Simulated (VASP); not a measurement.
Input of a VASP 6.6.1 run:

POSCAR

```
GaP
1.0
    2.0185461000      1.2055383000      6.4614582000
   -1.8674939000      1.1666779000      6.4225978000
    0.0418721000     -2.1792919000      6.4083740000
Ga P
2 2
Direct
    0.4353700000      0.4353700000      0.4353700000
    0.5646300000      0.5646300000      0.5646300000
    0.0573900000      0.0573900000      0.0573900000
    0.9426100000      0.9426100000      0.9426100000
```

File INCAR.step1:

```
SYSTEM = GaP
ALGO = Normal
EDIFF = 1E-4
ENCUT = 520
GGA = PE
ISMEAR = -1
LASPH = .True.
LCHARG = .False.
LREAL = .False.
LWAVE = .True.
NBANDS = 26
NELM = 100
PREC = Accurate
SIGMA = 0.02
```

INCAR.step2

```
SYSTEM = GaP
ALGO = Normal
EDIFF = 1E-6
ENCUT = 520
ISIF = 2
ISMEAR = -1
ISTART = 1
LASPH = .True.
LCHARG = .True.
LELF = .True.
LMIXTAU = .True.
LREAL = .False.
LVHAR = .True.
LWAVE = .False.
METAGGA = R2SCAN
NBANDS = 26
NELM = 100
PREC = Accurate
SIGMA = 0.02
```

The input KPOINTS:

```
k-points
0
Gamma
  6 6 6
  0 0 0
```

Potentials or basis: VASP PAW PBE potentials, release 64 (Ga_d, P).

Launch:

```sh
$ cat potpaw_PBE.64/Ga_d/POTCAR potpaw_PBE.64/P/POTCAR > POTCAR
$ cp INCAR.step1 INCAR
$ mpirun -np 1 vasp_std > vasp.out
$ cp INCAR.step2 INCAR
$ mpirun -np 1 vasp_std > vasp.out
```

Problem. What does it give for the band gap on the k mesh?

Solution. 0.97 eV, indirect (least direct gap 1.40 eV).

Problem. Estimate the pressure.

Solution. -2.4 GPa.

Problem. Estimate the largest force.

Solution. 0.091 eV/Å.

Stress tensor (GPa, compression positive):
```
-2.03 -0.96 -0.77
-0.96 -2.71 -1.10
-0.77 -1.10 -2.53
```

Caveat: the PAW data sets were made with another functional, which shifts forces and pressure a little. r2SCAN opens gaps a little over a GGA but as a rule still falls short of measured ones.

Timing: the r2SCAN single point behind this (4 atoms in its input) took 26 min (wall time) on one MPI rank of Intel Xeon Platinum 8559C (Emerald Rapids). The host was shared with other jobs, which can slow a run.
